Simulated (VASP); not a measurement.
BP: single point with PBEsol

The system is BP.

```
B P
1.0
     0.00000    2.26900    2.26900
     2.26900    0.00000    2.26900
     2.26900    2.26900    0.00000
B P
1 1
Direct
  0.05575 0.00828 0.99945
  0.27397 0.23272 0.23749
```

| Quantity | Value |
| --- | --- |
| Program | VASP 6.6.1 |
| Task | single point |
| Functional | PBEsol |
| Potentials or basis | VASP PAW PBE potentials, release 64 (B, P) |
| Cutoff | 500 eV |
| k mesh | 4 × 4 × 4 |
| Occupations | fermi-dirac, width 0.1 eV |
| Spin | no spin polarisation |
| Dipole correction | no |
| Further INCAR settings | ALGO = Normal; EDIFF = 1e-06; NBANDS = 11 |

The pressure is 2.7 GPa, the largest force is 4.458 eV/Å and the band gap on the k mesh is zero (band 4 reaches 8.44 eV, above the bottom of band 5 at 8.26 eV).

Forces in eV/Å, atoms in the order of the input:
```
B   -2.403 -2.500 -2.802
P    2.403  2.500  2.802
```

Stress tensor (GPa, compression positive):
```
 2.93 10.01  8.64
10.01  2.80  8.18
 8.64  8.18  2.46
```

Levels at points of the mesh, in eV from the Fermi level:
```csv
k point,band 2,band 3,band 4,band 5,band 6,band 7
"(0.00, 0.00, 0.00)",-2.33,-0.13,0.22,1.79,1.98,3.68
"(0.50, 0.00, 0.00)",-9.63,-3.44,-1.81,2.51,2.74,4.75
"(0.00, 0.50, 0.00)",-9.68,-3.44,-1.76,2.48,2.75,4.82
"(0.00, 0.00, 0.50)",-9.79,-3.40,-1.69,2.52,2.71,4.96
"(0.50, 0.50, 0.50)",-10.54,-2.53,-2.29,3.07,4.07,4.47
"(0.50, 0.50, 0.00)",-9.36,-5.19,-4.70,0.03,0.94,11.22
"(0.00, 0.50, 0.50)",-9.42,-5.01,-4.78,0.07,0.83,11.29
"(0.50, 0.00, 0.50)",-9.40,-5.07,-4.75,0.06,0.85,11.27
```

Run time: 8.2 s on 1 thread of AMD EPYC 7R43 64-Core Processor (Zen 3) (shared host), peak memory 0.1 GiB.

Caveat: the k points lie up to 0.60 Å⁻¹ apart; the PAW data sets were made with another functional, which shifts forces and pressure a little.
